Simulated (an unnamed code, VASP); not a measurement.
## Two plane-wave programs on AlGaN2

```xyz
4
Lattice="1.3753 0.8431 4.7707 -1.3753 0.8431 4.7707 0.0000 -1.6862 4.7707" Properties=species:S:1:pos:R:3 pbc="T T T"
Al    1.3753    0.8431    4.7707
Ga    0.0000    0.0000    7.1560
N     0.0000    0.0068    3.6280
N     0.0000   -0.0068   10.6841
```

Change from the starting cell: uniaxial_x strain -5.8%.

Alike in both runs: task single point; functional PBE; k mesh 10 × 10 × 10; occupations fermi-dirac, width 0.02 eV; no spin polarisation.

```csv
,VASP,unnamed code
version,VASP 6.6.1,unnamed code
potentials or method,"VASP PAW PBE potentials, release 64 (Al, Ga_d, N)","plane waves, PAW"
plane-wave cutoff (eV),520,420
valence electrons in the cell,26,26
```

The unnamed code gave:

```
gap on the k mesh at the Fermi level (eV)                     : 2.42
pressure (GPa)                                                : 25.9
traceless stress, the component that is largest in VASP (GPa) : 21.57
rms of the force components (eV/Å)                            : 0.056
```

Problem. Which values does VASP return?

Solution. gap on the k mesh at the Fermi level (eV): 2.41; pressure (GPa): 26.3; traceless stress, the component that is largest in VASP (GPa): 21.52; rms of the force components (eV/Å): 0.078.

Atom by atom the forces differ by 0.021 eV/Å (rms over components).

Cost of the runs:

|  | VASP | unnamed code |
| --- | --- | --- |
| wall time | not given | 1.5 s |
| run on | 1 core | 4 threads |
| processor | Intel Xeon Platinum 8375C (Ice Lake) | not recorded |
| launch command | `mpirun -np 1 vasp_std > vasp.out` | `dft run input.yaml --threads 4 --pin off --max-ram 3686MiB --backend cpu --events-out ev --progress --plain --runs-dir out` |

Each run was timed once on a host shared with other jobs, which can slow it. A run may also have computed things that aren't shown. The unnamed code was a development build. These times show the scale of the cost.
